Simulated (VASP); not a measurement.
# MoS2 (P6_3/mmc) in VASP: single point with LDA

Aim: the single point of MoS2 with LDA.

Program: VASP 6.6.1. These are calculated values, not measurements. Logs are shortened: lines on timing, memory, paths and dates and some standing lists are left out, and cuts for length are marked.

**1. The cell of the first run**

The structure is hexagonal, space group P6_3/mmc (No. 194). The conventional cell has a = 3.169 Å, b = 3.169 Å, c = 12.324 Å, α = 90.00°, β = 90.00°, γ = 120.00°. Within 3.2 Å of Mo (site symmetry -6m2) lie 6 S at 2.41 Å and 6 Mo at 3.17 Å. S (site symmetry 3m) has 3 Mo at 2.41 Å and 7 S at 3.13 to 3.17 Å within 3.2 Å.

**2. Single point, LDA**

Contents of INCAR:

```
PREC = Accurate
ENCUT = 500
EDIFF = 1E-6
ISMEAR = -1
SIGMA = 0.15
LREAL = False
LASPH = True
NELM = 120
ALGO = Normal
ISIF = 2
LWAVE = False
LCHARG = False
NBANDS = 35
GGA_COMPAT = False
```

Contents of KPOINTS:

```
Automatic mesh
0
Gamma
  8 8 2
```

Contents of POSCAR:

```
MoS2
1.0
    3.1690000000      0.0000000000      0.0000000000
   -1.5845000000      2.7444345046      0.0000000000
    0.0000000000      0.0000000000     12.3240000000
Mo S
2 4
Direct
    0.3333333333      0.6666666667      0.2500000000
    0.6666666667      0.3333333333      0.7500000000
    0.3333333333      0.6666666667      0.6230000000
    0.6666666667      0.3333333333      0.1230000000
    0.3333333333      0.6666666667      0.8770000000
    0.6666666667      0.3333333333      0.3770000000
```

Potentials or basis: VASP PAW LDA potentials, release 64 (Mo_sv, S).

Command:

```
> cat potpaw_LDA.64/Mo_sv/POTCAR potpaw_LDA.64/S/POTCAR > POTCAR
> mpirun -np 1 vasp_std > vasp.out
```

OUTCAR:

```text
PREC = Accurate
   ENCUT = 500
   EDIFF = 1E-6
   ISMEAR = -1
   LREAL = False
   LASPH = True
   NELM = 120
   ISIF = 2

 ion  position               nearest neighbor table
   1  0.333  0.667  0.250-   4 2.41   6 2.41   4 2.41   6 2.41   4 2.41   6 2.41
   2  0.667  0.333  0.750-   3 2.41   5 2.41   3 2.41   5 2.41   3 2.41   5 2.41
   3  0.333  0.667  0.623-   2 2.41   2 2.41   2 2.41
   4  0.667  0.333  0.123-   1 2.41   1 2.41   1 2.41
   5  0.333  0.667  0.877-   2 2.41   2 2.41   2 2.41
   6  0.667  0.333  0.377-   1 2.41   1 2.41   1 2.41

  LATTYP: Found a hexagonal cell.
 ALAT       =     3.1690000000
 C/A-ratio  =     3.8889239508

  Lattice vectors:

 A1 = (   3.1690000000,   0.0000000000,   0.0000000000)
 A2 = (  -1.5845000000,   2.7444345046,   0.0000000000)
 A3 = (   0.0000000000,   0.0000000000,  12.3240000000)

Analysis of symmetry for initial positions (statically):
=====================================================================
 Subroutine PRICEL returns:
 Original cell was already a primitive cell.

 Routine SETGRP: Setting up the symmetry group for a
 hexagonal supercell.

 Subroutine GETGRP returns: Found 24 space group operations
 (whereof 12 operations were pure point group operations)
 out of a pool of 24 trial point group operations.

The static configuration has the point symmetry D_3d.
 The point group associated with its full space group is D_6h.

Analysis of symmetry for dynamics (positions and initial velocities):
=====================================================================
 Subroutine PRICEL returns:
 Original cell was already a primitive cell.

 Routine SETGRP: Setting up the symmetry group for a
 hexagonal supercell.

 Subroutine GETGRP returns: Found 24 space group operations
 (whereof 12 operations were pure point group operations)
 out of a pool of 24 trial point group operations.

The dynamic configuration has the point symmetry D_3d.
 The point group associated with its full space group is D_6h.

 Subroutine INISYM returns: Found 24 space group operations
 (whereof 12 operations are pure point group operations),
 and found     1 'primitive' translations

----------------------------------------------------------------------------------------

                                     Primitive cell

  volume of cell :     107.1832

  direct lattice vectors                    reciprocal lattice vectors
[... 92 lines left out ...]
   EDIFFG = 0.1E-04   stopping-criterion for IOM
   NSW    =      0    number of steps for IOM
   IBRION =     -1    ionic relax: 0-MD 1-quasi-New 2-CG
   NFREE  =      0    steps in history (QN), initial steepest desc. (CG)
   ISIF   =      2    stress and relaxation
   ISYM   =      2    0-nonsym 1-usesym 2-fastsym
   POTIM  = 0.5000    time-step for ionic-motion
   TEBEG  =    0.0;   TEEND  =   0.0 temperature during run
   PSTRESS=    0.0 pullay stress
   NELECT =      52.0000    total number of electrons
   NUPDOWN=      -1.0000    fix difference up-down
   EMIN   =  10.00;   EMAX   =-10.00  energy-range for DOS
   EFERMI =   0.00;   METHOD = LEGACY
   ISMEAR =    -1;   SIGMA  =   0.15  broadening in eV -4-tet -1-fermi 0-gaus
   EFERMI_NEDOS =   21; number of points for ismear=-14 and -15
   IALGO  =     38    algorithm
   IMIX   =      4    mixing-type and parameters
     AMIX     =   0.40;   BMIX     =  1.00
     AMIX_MAG =   1.60;   BMIX_MAG =  1.00
  volume/ion in A,a.u.               =      17.86       120.55
  Fermi-wavevector in a.u.,A,eV,Ry     =   1.286373  2.430893 22.514325  1.654756
  Thomas-Fermi vector in A             =   2.418452
   LORBIT       =      0    0 simple, 1 ext, 2 COOP (PROOUT), +10 PAW based schemes
   GGA     = CA    functional components
   LHFCALC =     F    Hartree Fock is set to
   AEXX    =    0.0000 exact exchange contribution
   IVDW    =     0    specifies the selected vdW correction
   LEPSILON=     F    determine dielectric tensor
   LRPA    =     F    only Hartree local field effects (RPA)
 non-spin polarized calculation
  energy-cutoff  :      500.00
  volume of cell :      107.18
 maximum number of plane-waves:      2744
 NGX is ok and might be reduce to    24

 number of electron      51.9999989 magnetization

 Free energy of the ion-electron system (eV)
  ---------------------------------------------------
  ext. energy  EPLUGINS =         0.00000000
  ---------------------------------------------------
  free energy    TOTEN  =       -48.88802405 eV

  energy without entropy =      -48.87949935  energy(sigma->0) =      -48.88376170

 E-fermi :   7.6181     XC(G=0): -11.1179

 val. band max:        7.3544144219   @ k =   0.0000   0.0000   0.0000
 cond. band min:       8.2723161996   @ k =   0.2500   0.1250   0.0000
 fundamental gap:      0.9179017777
 Fermi energy:         7.6181148075

 k-point     1 :       0.0000    0.0000    0.0000
  band No.  band energies     occupation
      1     -53.8110      2.00000
      2     -53.8110      2.00000
      3     -28.1632      2.00000
      4     -28.1631      2.00000
      5     -27.9264      2.00000
      6     -27.9264      2.00000
[... 749 lines left out ...]
     34      11.3874      0.00000
     35      13.7610      0.00000

------------------------ aborting loop because EDIFF is reached ----------------------------------------

  FORCE on cell =-STRESS in cart. coord.  units (eV):
  Direction    XX          YY          ZZ          XY          YZ          ZX
  --------------------------------------------------------------------------------------
  -------------------------------------------------------------------------------------
  Total       -3.8085540     -3.8085540     -3.5663333      0.0000000      0.0000000      0.0000000
  in kB      -56.9303562    -56.9303562    -53.3096359      0.0000000      0.0000000      0.0000000
  external PRESSURE =     -55.7234494 kB  Pullay stress =       0.0000000 kB

 VOLUME and BASIS-vectors are now :
 -----------------------------------------------------------------------------
  energy-cutoff  :      500.00
  volume of cell :      107.18
      direct lattice vectors                 reciprocal lattice vectors
     3.169000000  0.000000000  0.000000000     0.315556958  0.182186895  0.000000000
    -1.584500000  2.744434505  0.000000000     0.000000000  0.364373789  0.000000000
     0.000000000  0.000000000 12.324000000     0.000000000  0.000000000  0.081142486

 POSITION                                       TOTAL-FORCE (eV/Angst)
 -----------------------------------------------------------------------------------
     -0.00000      1.82962      3.08100        -0.000000      0.000000     -0.000000
      1.58450      0.91481      9.24300         0.000000     -0.000000     -0.000000
     -0.00000      1.82962      7.67785         0.000000     -0.000000      0.463793
      1.58450      0.91481      1.51585        -0.000000      0.000000      0.463793
     -0.00000      1.82962     10.80815         0.000000     -0.000000     -0.463793
      1.58450      0.91481      4.64615        -0.000000      0.000000     -0.463793
 -----------------------------------------------------------------------------------
    total drift:                               -0.000000      0.000000     -0.000000

  FREE ENERGIE OF THE ION-ELECTRON SYSTEM (eV)
  ---------------------------------------------------
  free  energy   TOTEN  =       -48.8880240488 eV

  energy  without entropy=      -48.8794993543  energy(sigma->0) =      -48.88376170
```

OSZICAR:

```text
N       E                     dE             d eps       ncg     rms          rms(c)
DAV:   1     0.455804424699E+03    0.45580E+03   -0.28380E+04  1544   0.137E+03
DAV:   2    -0.259908617698E+02   -0.48180E+03   -0.46606E+03  1602   0.377E+02
DAV:   3    -0.513807745653E+02   -0.25390E+02   -0.24873E+02  1722   0.781E+01
DAV:   4    -0.518938474948E+02   -0.51307E+00   -0.51190E+00  1634   0.108E+01
DAV:   5    -0.519028884986E+02   -0.90410E-02   -0.90382E-02  1688   0.151E+00    0.345E+01
DAV:   6    -0.497073440237E+02    0.21955E+01   -0.12177E+01  1561   0.237E+01    0.117E+01
DAV:   7    -0.492424844234E+02    0.46486E+00   -0.53776E+00  1565   0.157E+01    0.866E+00
DAV:   8    -0.488910587319E+02    0.35143E+00   -0.79817E-01  1581   0.644E+00    0.240E+00
DAV:   9    -0.488935654459E+02   -0.25067E-02   -0.70349E-02  1552   0.127E+00    0.938E-01
DAV:  10    -0.488882744398E+02    0.52910E-02   -0.23109E-02  1515   0.108E+00    0.339E-01
DAV:  11    -0.488881795688E+02    0.94871E-04   -0.13656E-03  1558   0.211E-01    0.153E-01
DAV:  12    -0.488880614052E+02    0.11816E-03   -0.18917E-04  1574   0.743E-02    0.122E-01
DAV:  13    -0.488880236606E+02    0.37745E-04   -0.18103E-04  1565   0.742E-02    0.110E-02
DAV:  14    -0.488880240488E+02   -0.38821E-06   -0.94153E-06  1335   0.173E-02
   1 F= -.48888024E+02 E0= -.48883762E+02  d E =-.852469E-02
```

stdout:

```text
POSCAR found type information on POSCAR MoS
 POSCAR found :  2 types and       6 ions
 scaLAPACK will be used
 LDA part: xc-table for (Slater(with rela. corr.)+CA(PZ))
 , standard interpolation
 POSCAR, INCAR and KPOINTS ok, starting setup
 FFT: planning ... GRIDC
 FFT: planning ... GRID_SOFT
 FFT: planning ... GRID
 WAVECAR not read
 entering main loop
```

It took 57 s on 1 thread of Intel Xeon 8481C, shared host; peak memory 0.21 GiB.

Results:

```
Free energy            : -48.8880 eV
Pressure               : -5.6 GPa
Largest force          : 0.464 eV/Å
Band gap on the k mesh : 0.92 eV (least direct gap 1.93 eV)
```

Forces in eV/Å, atoms in the order of the input:
```
Mo   0.000  0.000  0.000
Mo   0.000  0.000  0.000
S    0.000  0.000  0.464
S    0.000  0.000  0.464
S    0.000  0.000 -0.464
S    0.000  0.000 -0.464
```

Caveat: the cell stands under tension. Expect the measured gap to be larger: semilocal functionals such as LDA lack the derivative discontinuity.
